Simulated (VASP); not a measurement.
Here is a VASP 6.6.1 calculation.

File INCAR:

```
SYSTEM = Ni
ALGO = Normal
EDIFF = 1E-6
ENCUT = 520
GGA = PS
ISIF = 2
ISMEAR = -1
LASPH = .TRUE.
LCHARG = .FALSE.
LREAL = .FALSE.
LWAVE = .FALSE.
NBANDS = 28
NELM = 100
PREC = Accurate
SIGMA = 0.1
```

KPOINTS

```
k-points
0
G
  17 17 5
  0 0 0
```

File POSCAR:

```
Ni
1.0
    2.4772792935      0.0000000000      0.0000000000
   -1.2386396467      2.1453868004      0.0000000000
    0.0000000000      0.0000000000      8.1154488935
Ni
4
Direct
    1.0000000000      1.0000000000      0.0000000000
    1.0000000000      1.0000000000      0.5000000000
    0.3333333333      0.6666666667      0.2500000000
    0.6666666667      0.3333333333      0.7500000000
```

Potentials or basis: VASP PAW PBE potentials, release 64 (Ni).

Run with:

```console
$ cat potpaw_PBE.64/Ni/POTCAR > POTCAR
$ mpirun -np 1 vasp_std > vasp.out
```

Q: What does it give for the band gap on the k mesh?

A: Zero (bands 20 and 21 overlap by 0.57 eV).

Q: Estimate the pressure.

A: -8.1 GPa.

Caveat: the cell stands under tension; the PAW data sets were made with another functional, which shifts forces and pressure a little; the run has no spin polarisation. Spin polarisation is off, so any magnetic state and its effect on volume and gap are missing.

Time and hardware: the PBEsol single point behind this (4 atoms in its input) took 54 s (wall time) on one MPI rank of Intel Xeon 6975P-C (Granite Rapids). The host was shared, so the time is rough.
